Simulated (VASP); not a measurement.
# Sb in VASP: notebook

Sb is run at these levels: PBE+D3(BJ), LDA, PBE; tasks: single point.

All numbers are computed with VASP 6.6.1; they aren't measurements. Logs are shortened: lines on timing, memory, paths and dates and some standing lists are left out, and cuts for length are marked.

### Step 1. The cell of the first run

The cell holds a slab with vacuum, 4 atoms: a = 4.308 Å, b = 4.308 Å, c = 34.329 Å, α = 90.00°, β = 90.00°, γ = 120.00°.

### Step 2. Single point, PBE+D3(BJ)

Contents of INCAR:

```
PREC = Accurate ; ENCUT = 400
EDIFF = 1E-6 ; ISMEAR = 0
SIGMA = 0.05 ; LREAL = F
LASPH = T ; NELM = 120
ALGO = Normal ; ISIF = 2
LWAVE = F ; LCHARG = T
LDIPOL = T ; IDIPOL = 3
DIPOL = 0.5 0.5 0.445 ; GGA = PE
IVDW = 12 ; LELF = T
LVHAR = T ; LVACPOTAV = T
NBANDS = 18 ; GGA_COMPAT = F
NELMDL = -8
```

Contents of KPOINTS:

```
regular mesh
0
Gamma
  9 9 1
```

Contents of POSCAR:

```
Sb
1.0
    4.3084000002      0.0000000000      0.0000000000
   -2.1542000001      3.7311838498      0.0000000000
    0.0000000000      0.0000000000     34.3294650479
Sb
4
Direct
    0.3333333333      0.6666666667      0.4119728932
    0.0000000000      0.0000000000      0.3672070118
    1.0000000000      1.0000000000      0.5221009049
    0.6666666667      0.3333333333      0.4773350235
```

Potentials or basis: VASP PAW PBE potentials, release 64 (Sb).

The run is started by

```bash
> cat potpaw_PBE.64/Sb/POTCAR > POTCAR
> mpirun -np 1 vasp_std > vasp.out
```

OUTCAR:

```text
PREC = Accurate
   ENCUT = 400
   EDIFF = 1E-6
   ISMEAR = 0
   LREAL = F
   LASPH = T
   NELM = 120
   ISIF = 2
   GGA = PE
   IVDW = 12
   NELMDL = -8
 IVDW          = 12

 ion  position               nearest neighbor table
   1  0.333  0.667  0.412-   2 2.92   2 2.92   2 2.92   4 3.35   4 3.35   4 3.35
   2  0.000  0.000  0.367-   1 2.92   1 2.92   1 2.92
   3  0.000  0.000  0.522-   4 2.92   4 2.92   4 2.92
   4  0.667  0.333  0.477-   3 2.92   3 2.92   3 2.92   1 3.35   1 3.35   1 3.35

  LATTYP: Found a hexagonal cell.
 ALAT       =     4.3084000002
 C/A-ratio  =     7.9680310664

  Lattice vectors:

 A1 = (   4.3084000002,   0.0000000000,   0.0000000000)
 A2 = (  -2.1542000001,   3.7311838498,   0.0000000000)
 A3 = (   0.0000000000,   0.0000000000,  34.3294650479)

Analysis of symmetry for initial positions (statically):
=====================================================================
 Subroutine PRICEL returns:
 Original cell was already a primitive cell.

 Routine SETGRP: Setting up the symmetry group for a
 hexagonal supercell.

 Subroutine GETGRP returns: Found 12 space group operations
 (whereof  6 operations were pure point group operations)
 out of a pool of 24 trial point group operations.

The static configuration has the point symmetry C_3v.
 The point group associated with its full space group is D_3d.

Analysis of symmetry for dynamics (positions and initial velocities):
=====================================================================
 Subroutine PRICEL returns:
 Original cell was already a primitive cell.

 Routine SETGRP: Setting up the symmetry group for a
 hexagonal supercell.

 Subroutine GETGRP returns: Found 12 space group operations
 (whereof  6 operations were pure point group operations)
 out of a pool of 24 trial point group operations.

The dynamic configuration has the point symmetry C_3v.
 The point group associated with its full space group is D_3d.

 Subroutine INISYM returns: Found 12 space group operations
 (whereof  6 operations are pure point group operations),
 and found     1 'primitive' translations

----------------------------------------------------------------------------------------

                                     Primitive cell

  volume of cell :     551.8610

  direct lattice vectors                    reciprocal lattice vectors
     4.308400000  0.000000000  0.000000000     0.232104726  0.134005726  0.000000000
    -2.154200000  3.731183850  0.000000000     0.000000000  0.268011452  0.000000000
     0.000000000  0.000000000 34.329465048     0.000000000  0.000000000  0.029129496

  length of vectors
     4.308400000  4.308400000 34.329465048     0.268011452  0.268011452  0.029129496

  position of ions in fractional coordinates (direct lattice)
     0.333333333  0.666666667  0.411972893
     0.000000000  0.000000000  0.367207012
     0.000000000  0.000000000  0.522100905
     0.666666667  0.333333333  0.477335023

  ion indices of the primitive-cell ions
   primitive index   ion index
                 1           1
                 2           2
                 3           3
                 4           4

----------------------------------------------------------------------------------------

 KPOINTS: regular mesh

Automatic generation of k-mesh.
 Grid dimensions read from file:
 generate k-points for:    9    9    1

 Generating k-lattice:

  Cartesian coordinates                     Fractional coordinates (reciprocal lattice)
     0.025789414  0.014889525  0.000000000     0.111111111  0.000000000  0.000000000
     0.000000000  0.029779050  0.000000000     0.000000000  0.111111111  0.000000000
     0.000000000  0.000000000  0.029129496     0.000000000  0.000000000  1.000000000

  Length of vectors
     0.029779050  0.029779050  0.029129496

  Shift w.r.t. Gamma in fractional coordinates (k-lattice)
     0.000000000  0.000000000  0.000000000

 Subroutine IBZKPT returns following result:
 ===========================================

 Found     12 irreducible k-points:

 Following reciprocal coordinates:
            Coordinates               Weight
  0.000000  0.000000  0.000000      1.000000
  0.111111  0.000000  0.000000      6.000000
  0.222222  0.000000  0.000000      6.000000
  0.333333  0.000000  0.000000      6.000000
  0.444444  0.000000  0.000000      6.000000
  0.111111  0.111111  0.000000      6.000000
  0.222222  0.111111  0.000000     12.000000
  0.333333  0.111111  0.000000     12.000000
  0.444444  0.111111  0.000000      6.000000
  0.222222  0.222222  0.000000      6.000000
  0.333333  0.222222  0.000000     12.000000
  0.333333  0.333333  0.000000      2.000000
   k-points           NKPTS =     12   k-points in BZ     NKDIM =     12   number of bands    NBANDS=     18
   number of dos      NEDOS =    301   number of ions     NIONS =      4
   total plane-waves  NPLWV = 175616
   dimension x,y,z NGX =    28 NGY =   28 NGZ =  224
   dimension x,y,z NGXF=    56 NGYF=   56 NGZF=  448
   ions per type =               4
   NGX,Y,Z   is equivalent  to a cutoff of  10.80, 10.80, 10.85 a.u.
   NGXF,Y,Z  is equivalent  to a cutoff of  21.61, 21.61, 21.70 a.u.
 SYSTEM =  unknown system
   PREC   = accura    normal or accurate (medium, high low for compatibility)
   ISTART =      0    job   : 0-new  1-cont  2-samecut
   ICHARG =      2    charge: 1-file 2-atom 10-const
   ISPIN  =      1    spin polarized calculation?
   LNONCOLLINEAR =      F non collinear calculations
   LSORBIT =      F    spin-orbit coupling
   LASPH  =      T    aspherical Exc in radial PAW
   ENCUT  =  400.0 eV  29.40 Ry    5.42 a.u.   7.03  7.03 55.98*2*pi/ulx,y,z
   NELM   =    120;   NELMIN=  2; NELMDL= -8     # of ELM steps
   EDIFF  = 0.1E-05   stopping-criterion for ELM
   LREAL  =      F    real-space projection
   EDIFFG = 0.1E-04   stopping-criterion for IOM
   NSW    =      0    number of steps for IOM
   IBRION =     -1    ionic relax: 0-MD 1-quasi-New 2-CG
   NFREE  =      0    steps in history (QN), initial steepest desc. (CG)
   ISIF   =      2    stress and relaxation
   ISYM   =      2    0-nonsym 1-usesym 2-fastsym
   POTIM  = 0.5000    time-step for ionic-motion
   TEBEG  =    0.0;   TEEND  =   0.0 temperature during run
   PSTRESS=    0.0 pullay stress
   NELECT =      20.0000    total number of electrons
   NUPDOWN=      -1.0000    fix difference up-down
   EMIN   =  10.00;   EMAX   =-10.00  energy-range for DOS
   EFERMI =   0.00;   METHOD = LEGACY
   ISMEAR =     0;   SIGMA  =   0.05  broadening in eV -4-tet -1-fermi 0-gaus
   EFERMI_NEDOS =   21; number of points for ismear=-14 and -15
   IALGO  =     38    algorithm
   IMIX   =      4    mixing-type and parameters
     AMIX     =   0.40;   BMIX     =  1.00
     AMIX_MAG =   1.60;   BMIX_MAG =  1.00
  volume/ion in A,a.u.               =     137.97       931.04
  Fermi-wavevector in a.u.,A,eV,Ry     =   0.541762  1.023781  3.993387  0.293506
  Thomas-Fermi vector in A             =   1.569488
   LORBIT       =      0    0 simple, 1 ext, 2 COOP (PROOUT), +10 PAW based schemes
   GGA     = PE    functional components
   LHFCALC =     F    Hartree Fock is set to
   AEXX    =    0.0000 exact exchange contribution
   IVDW    =    12    specifies the selected vdW correction
   LEPSILON=     F    determine dielectric tensor
   LRPA    =     F    only Hartree local field effects (RPA)
 non-spin polarized calculation
 Gauss-broadening in eV      SIGMA  =   0.05
  energy-cutoff  :      400.00
  volume of cell :      551.86
 maximum number of plane-waves:     10081
   NGX = 15   NGY = 15   NGZ =111

 dipolmoment           0.000000      0.000000     -0.000000 electrons x Angstroem

 number of electron      20.0000000 magnetization

 dipolmoment           0.000000      0.000000      0.000000 electrons x Angstroem

 Free energy of the ion-electron system (eV)
  ---------------------------------------------------
  ext. energy  EPLUGINS =         0.00000000
  ---------------------------------------------------
  free energy    TOTEN  =       -16.26461863 eV

  energy without entropy =      -16.26351010  energy(sigma->0) =      -16.26406437

 E-fermi :  -1.7645     XC(G=0):  -2.5579

 val. band max:       -1.8147670379   @ k =   0.1111   0.0000   0.0000
 cond. band min:      -1.7615225852   @ k =   0.0000   0.0000   0.0000
 fundamental gap:      0.0532444527
 Fermi energy:        -1.7645323400

 k-point     1 :       0.0000    0.0000    0.0000
  band No.  band energies     occupation
      1     -13.9017      2.00000
      2     -13.0772      2.00000
      3      -9.5131      2.00000
      4      -7.5276      2.00000
      5      -3.1793      2.00000
      6      -3.1793      2.00000
[... 10 lines left out ...]
     17       2.0093      0.00000
     18       2.1169      0.00000

 k-point     2 :       0.1111    0.0000    0.0000
  band No.  band energies     occupation
      1     -13.7813      2.00000
      2     -12.9655      2.00000
      3      -9.4900      2.00000
      4      -7.7210      2.00000
      5      -4.1734      2.00000
      6      -3.7158      2.00000
[... 10 lines left out ...]
     17       2.1966      0.00000
     18       2.2064      0.00000

 k-point     3 :       0.2222    0.0000    0.0000
  band No.  band energies     occupation
      1     -13.4253      2.00000
      2     -12.6416      2.00000
      3      -9.5096      2.00000
      4      -8.3298      2.00000
      5      -5.4140      2.00000
      6      -4.2594      2.00000
[... 10 lines left out ...]
     17       2.3531      0.00000
     18       2.7135      0.00000

 k-point     4 :       0.3333    0.0000    0.0000
  band No.  band energies     occupation
      1     -12.8553      2.00000
      2     -12.1577      2.00000
      3      -9.8680      2.00000
      4      -9.1349      2.00000
      5      -6.1313      2.00000
      6      -4.5294      2.00000
[... 123 lines left out ...]
      4      -9.6511      2.00000
      5      -5.8653      2.00000
      6      -5.6956      2.00000
[... 10 lines left out ...]
     17       2.7552      0.00000
     18       2.8961      0.00000

 k-point    11 :       0.3333    0.2222    0.0000
  band No.  band energies     occupation
      1     -11.8157      2.00000
      2     -11.4300      2.00000
      3     -10.5730      2.00000
      4     -10.2971      2.00000
      5      -6.2411      2.00000
      6      -5.7257      2.00000
[... 10 lines left out ...]
     17       2.8688      0.00000
     18       3.9542      0.00000

 k-point    12 :       0.3333    0.3333    0.0000
  band No.  band energies     occupation
      1     -11.1624      2.00000
      2     -11.1624      2.00000
      3     -10.9670      2.00000
      4     -10.8164      2.00000
      5      -6.1996      2.00000
      6      -6.1996      2.00000
[... 10 lines left out ...]
     17       3.8975      0.00000
     18       4.0371      0.00000

------------------------ aborting loop because EDIFF is reached ----------------------------------------

 Edisp (eV)   -1.30025

 E8    (eV) :    -0.6334

  FORCE on cell =-STRESS in cart. coord.  units (eV):
  Direction    XX          YY          ZZ          XY          YZ          ZX
  --------------------------------------------------------------------------------------
  -------------------------------------------------------------------------------------
  Total      -1.80111    -1.80111     0.07108     0.00000    -0.00000     0.00000
  in kB      -5.22902    -5.22902     0.20637     0.00000    -0.00000     0.00000
  external pressure =       -3.42 kB  Pullay stress =        0.00 kB

 VOLUME and BASIS-vectors are now :
 -----------------------------------------------------------------------------
  energy-cutoff  :      400.00
  volume of cell :      551.86
      direct lattice vectors                 reciprocal lattice vectors
     4.308400000  0.000000000  0.000000000     0.232104726  0.134005726  0.000000000
    -2.154200000  3.731183850  0.000000000     0.000000000  0.268011452  0.000000000
     0.000000000  0.000000000 34.329465048     0.000000000  0.000000000  0.029129496

 POSITION                                       TOTAL-FORCE (eV/Angst)
 -----------------------------------------------------------------------------------
     -0.00000      2.48746     14.14281         0.000000      0.000000      0.056605
      0.00000      0.00000     12.60602        -0.000000      0.000000     -0.039304
      0.00000      0.00000     17.92344         0.000000     -0.000000      0.039304
      2.15420      1.24373     16.38666        -0.000000     -0.000000     -0.056605
 -----------------------------------------------------------------------------------
    total drift:                               -0.000000      0.000000     -0.000012

  FREE ENERGIE OF THE ION-ELECTRON SYSTEM (eV)
  ---------------------------------------------------
  free  energy   TOTEN  =       -17.5648654361 eV

  energy  without entropy=      -17.5637569127  energy(sigma->0) =      -17.56431117

 vacuum level on the upper side and lower side of the slab         2.506         2.506
```

Run time: 2.7 min. Hardware: 1 thread of Intel Xeon (Emerald Rapids), shared host; peak memory 0.43 GiB.

Results:

```yaml
Free_energy: -17.5649 eV
Largest_force: 0.057 eV/Å
Dispersion_energy_per_atom: -0.325 eV
```

Forces in eV/Å, atoms in the order of the input:
```
Sb   0.000  0.000  0.057
Sb   0.000  0.000 -0.039
Sb   0.000  0.000  0.039
Sb   0.000  0.000 -0.057
```

Caveat: spin-orbit coupling is left out, which moves the levels of the heavy elements.

### Step 3. Single point, LDA

This run uses another cell than the first one.

Contents of INCAR:

```
SYSTEM = Sb
PREC     = Accurate       ! precision mode
ENCUT    = 400            ! plane-wave cutoff, eV
EDIFF    = 1E-6           ! SCF threshold, eV
ISMEAR   = 0              ! smearing method
SIGMA    = 0.02           ! smearing width, eV
LREAL    = .FALSE.        ! projectors in reciprocal space
LASPH    = .TRUE.         ! aspherical terms in the spheres
NELM     = 120            ! most SCF steps
ALGO     = Normal         ! electronic algorithm
ISIF     = 2              ! what is computed and relaxed
LWAVE    = .FALSE.        ! write WAVECAR
LCHARG   = .FALSE.        ! write CHGCAR
LDIPOL   = .TRUE.       
IDIPOL   = 3            
DIPOL    = 0.5 0.5 0.500
NBANDS   = 18             ! bands
GGA_COMPAT= .FALSE.      
NELMDL   = -8
```

Contents of KPOINTS:

```
regular mesh
0
G
  9 9 1
  0 0 0
```

Contents of POSCAR:

```
Sb
1.0
    4.1966078780      0.0000000000      0.0000000000
   -2.0983039390      3.6343690320      0.0000000000
    0.0000000000      0.0000000000     30.9397308300
Sb
4
Direct
    0.3333333333      0.6666666667      0.4627168776
    0.0000000000      0.0000000000      0.4116045087
    1.0000000000      1.0000000000      0.5883954913
    0.6666666667      0.3333333333      0.5372831224
```

Potentials or basis: VASP PAW LDA potentials, release 64 (Sb).

The run is started by

```bash
> cat potpaw_LDA.64/Sb/POTCAR > POTCAR
> mpirun -np 1 vasp_std > vasp.out
```

Wall time 2.1 min (1 thread of Intel Xeon 8481C, shared host); peak memory 0.31 GiB.

It converged, with:

```yaml
Free_energy: -18.6172 eV
Largest_force: 0.255 eV/Å
```

Forces on the atoms (eV/Å):
```
Sb   0.000  0.000 -0.113
Sb   0.000  0.000  0.255
Sb   0.000  0.000 -0.255
Sb   0.000  0.000  0.113
```

Levels at points of the mesh, in eV from the Fermi level:
```tsv
k point	band 7	band 8	band 9	band 10	band 11	band 12	band 13	band 14
(0.00, 0.00, 0.00)	-1.39	-1.08	-1.08	-0.34	0.12	1.08	1.08	1.95
```

Caveat: spin-orbit coupling is left out, which moves the levels of the heavy elements.

### Step 4. Single point, PBE

This run uses another cell than the first one.

Contents of INCAR:

```
SYSTEM = Sb
ALGO     = Normal         ! electronic algorithm
DIPOL    = 0.5 0.5 0.500
EDIFF    = 1E-6           ! SCF threshold, eV
ENCUT    = 400            ! plane-wave cutoff, eV
GGA      = PE             ! functional
GGA_COMPAT= .False.      
IDIPOL   = 3            
ISIF     = 2              ! what is computed and relaxed
ISMEAR   = 0              ! smearing method
LASPH    = .True.         ! aspherical terms in the spheres
LCHARG   = .True.         ! write CHGCAR
LDIPOL   = .True.       
LELF     = .True.         ! ELF
LREAL    = .False.        ! projectors in reciprocal space
LVACPOTAV= .True.       
LVHAR    = .True.       
LWAVE    = .False.        ! write WAVECAR
NBANDS   = 18             ! bands
NELM     = 120            ! most SCF steps
NELMDL   = -8           
PREC     = Accurate       ! precision mode
SIGMA    = 0.02           ! smearing width, eV
```

Contents of KPOINTS:

```
k-points
0
Gamma
  9 9 1
  0 0 0
```

Contents of POSCAR:

```
Sb
1.0
    4.2470307080      0.0000000000      0.0000000000
   -2.1235153540      3.6780364840      0.0000000000
    0.0000000000      0.0000000000     31.2388946900
Sb
4
Direct
    0.3333333333      0.6666666667      0.4604342940
    0.0000000000      0.0000000000      0.4100568794
    1.0000000000      1.0000000000      0.5899431206
    0.6666666667      0.3333333333      0.5395657060
```

Potentials or basis: VASP PAW PBE potentials, release 64 (Sb).

The run is started by

```bash
> cat potpaw_PBE.64/Sb/POTCAR > POTCAR
> mpirun -np 1 vasp_std > vasp.out
```

Wall time 4.3 min (1 thread of Intel Xeon (Emerald Rapids), shared host); peak memory 0.38 GiB.

Results (log left out):

```yaml
Free_energy: -16.2907 eV
Largest_force: 0.072 eV/Å
```

Forces on the atoms (eV/Å):
```
Sb   0.000  0.000  0.072
Sb   0.000  0.000 -0.056
Sb   0.000  0.000  0.056
Sb   0.000  0.000 -0.072
```

Levels at points of the mesh, in eV from the Fermi level:
```
           k point  band 8  band 9  band 10  band 11  band 12  band 13
(0.00, 0.00, 0.00)   -1.11   -1.11    -0.33     0.09     1.17     1.17
```

Caveat: spin-orbit coupling is left out, which moves the levels of the heavy elements.

### Step 5. Overview

| level | potentials or basis | cell | smearing | largest force (eV/Å) |
| --- | --- | --- | --- | --- |
| PBE+D3(BJ) | VASP PAW PBE potentials, release 64 (Sb) | a = 4.308, b = 4.308, c = 34.329 Å, angles 90.0, 90.0, 120.0°, 4 atoms, atomic positions A | gaussian 0.05 eV | 0.06 |
| LDA | VASP PAW LDA potentials, release 64 (Sb) | a = 4.197, b = 4.197, c = 30.940 Å, angles 90.0, 90.0, 120.0°, 4 atoms, atomic positions B | gaussian 0.02 eV | 0.26 |
| PBE | VASP PAW PBE potentials, release 64 (Sb) | a = 4.247, b = 4.247, c = 31.239 Å, angles 90.0, 90.0, 120.0°, 4 atoms, atomic positions C | gaussian 0.02 eV | 0.07 |

Alike in all rows: task single point; no spin polarisation; k mesh 9 × 9 × 1; cutoff (eV) 400.

Caveats: spin-orbit coupling is left out, which moves the levels of the heavy elements.

Total energies depend on the potentials used, so only differences within one code and one set of settings carry meaning.
